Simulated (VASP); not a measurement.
Here is a VASP 6.6.1 calculation.

INCAR

```
SYSTEM = Mg3Zn
PREC = Accurate
ENCUT = 600
EDIFF = 1E-6
ISMEAR = -1
SIGMA = 0.05
LREAL = .False.
LASPH = .True.
NELM = 120
ALGO = Normal
ISIF = 2
LWAVE = .False.
LCHARG = .False.
GGA = CA
NBANDS = 17
GGA_COMPAT = .False.
```

The input KPOINTS:

```
regular mesh
0
Gamma
  5 5 5
  0 0 0
```

Contents of POSCAR:

```
Mg3Zn
1.0
    0.0000000000      3.3543807211      3.3543807211
    3.3543807211      0.0000000000      3.3543807211
    3.3543807211      3.3543807211      0.0000000000
Zn Mg
1 3
Direct
    0.0000000000      0.0000000000      0.0000000000
    0.5000000000      0.5000000000      0.5000000000
    0.2500000000      0.2500000000      0.2500000000
    0.7500000000      0.7500000000      0.7500000000
```

Potentials or basis: VASP PAW LDA potentials, release 64 (Zn, Mg).

Launch:

```console
$ cat potpaw_LDA.64/Zn/POTCAR potpaw_LDA.64/Mg/POTCAR > POTCAR
$ mpirun -np 1 vasp_std > vasp.out
```

Question: Estimate the band gap on the k mesh.

Answer: Zero (bands 9 and 10 overlap by 2.28 eV).

Question: What does it give for the pressure?

Answer: -0.3 GPa.

The LDA single point behind this (4 atoms in its input) took 16 s on one MPI rank of Intel Xeon 8481C. The host was shared with other jobs, which can slow a run.
